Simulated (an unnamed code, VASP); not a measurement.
CsCdCl3: VASP beside the unnamed code

INCAR

```
SYSTEM = CsCdCl3
ALGO     = Normal         ! electronic algorithm
EDIFF    = 1E-6           ! SCF threshold, eV
ENCUT    = 520            ! plane-wave cutoff, eV
GGA      = CA             ! functional
ISIF     = 2              ! what is computed and relaxed
ISMEAR   = 0              ! smearing method
LASPH    = .TRUE.         ! aspherical terms in the spheres
LCHARG   = .FALSE.        ! write CHGCAR
LREAL    = .FALSE.        ! projectors in reciprocal space
LWAVE    = .FALSE.        ! write WAVECAR
NBANDS   = 29             ! bands
NELM     = 100            ! most SCF steps
PREC     = Accurate       ! precision mode
SIGMA    = 0.02           ! smearing width, eV
```

Contents of KPOINTS:

```
k-points
0
G
  6 6 6
  0 0 0
```

The input POSCAR:

```
CsCdCl3
1.0
    5.1121726469      0.0000000000      0.0000000000
    0.0000000000      5.1121726469      0.0000000000
    0.0000000000      0.0000000000      5.4189030057
Cs Cd Cl
1 1 3
Direct
    0.0000000000      0.0000000000      0.0000000000
    0.5000000000      0.5000000000      0.5000000000
    0.0000000000      0.5000000000      0.5000000000
    0.5000000000      0.0000000000      0.5000000000
    0.5000000000      0.5000000000      0.0000000000
```

Input for the unnamed code:

```yaml
crystal:
  lattice:
    - [5.1121726469, 0.0, 0.0]
    - [0.0, 5.1121726469, 0.0]
    - [0.0, 0.0, 5.4189030057]
  atoms:
    - { symbol: Cs, position: [0.0, 0.0, 0.0] }
    - { symbol: Cd, position: [0.5, 0.5, 0.5] }
    - { symbol: Cl, position: [0.0, 0.5, 0.5] }
    - { symbol: Cl, position: [0.5, 0.0, 0.5] }
    - { symbol: Cl, position: [0.5, 0.5, 0.0] }
basis:
  ecutwfc: 420
kpoints:
  mp_grid: { grid: [6, 6, 6] }
  band_path: { path: [VBM, CBM], npoints: 2 }
hamiltonian:
  xc: lda
scf:
  occupations: { method: gaussian, width: 0.02 }
output:
  forces: true
  stress: true
  eigenvalues: true
checkpoint:
  read: start.run
  write: ck
  compress: false
  write_wavefunctions: false
  write_every: 100000
```

Alike in both runs: task single point; functional LDA; k mesh 6 × 6 × 6; occupations gaussian, width 0.02 eV; no spin polarisation.

|  | VASP | unnamed code |
| --- | --- | --- |
| version | VASP 6.6.1 | unnamed code |
| potentials or method | VASP PAW LDA potentials, release 64 (Cs_sv, Cd, Cl) | scalar-relativistic, plane waves, PAW |
| plane-wave cutoff (eV) | 520 | 420 |
| valence electrons in the cell | 42 | 50 |

VASP gave:

- gap on the k mesh at the Fermi level (eV): 1.42
- least direct gap on the mesh (eV): 2.09
- pressure (GPa): -1.7
- traceless stress, the component that is largest in VASP (GPa): -1.50

Question: Which values does the unnamed code return?

Answer: gap on the k mesh at the Fermi level (eV): 1.40; least direct gap on the mesh (eV): 2.07; pressure (GPa): -1.9; traceless stress, the component that is largest in VASP (GPa): -1.42.

LDA's correlation is that of Perdew and Zunger in VASP and of Perdew and Wang (1992) in the unnamed code. VASP's potentials hold 42 valence electrons a cell and the unnamed code's 50, so a difference there can come from the potentials and not from the codes.

Neither program's run includes spin-orbit coupling.

Time and hardware:

- unnamed code: 19 s of wall time on 1 thread of an Arm Neoverse V2, started by `dft run input.yaml --threads 1 --pin off --max-ram 2560MiB --backend cpu --events-out ev --progress --plain --runs-dir out`.

Each run was timed once on a shared host, so it is rough. A run may also have computed things that aren't shown. The unnamed code was a development build.
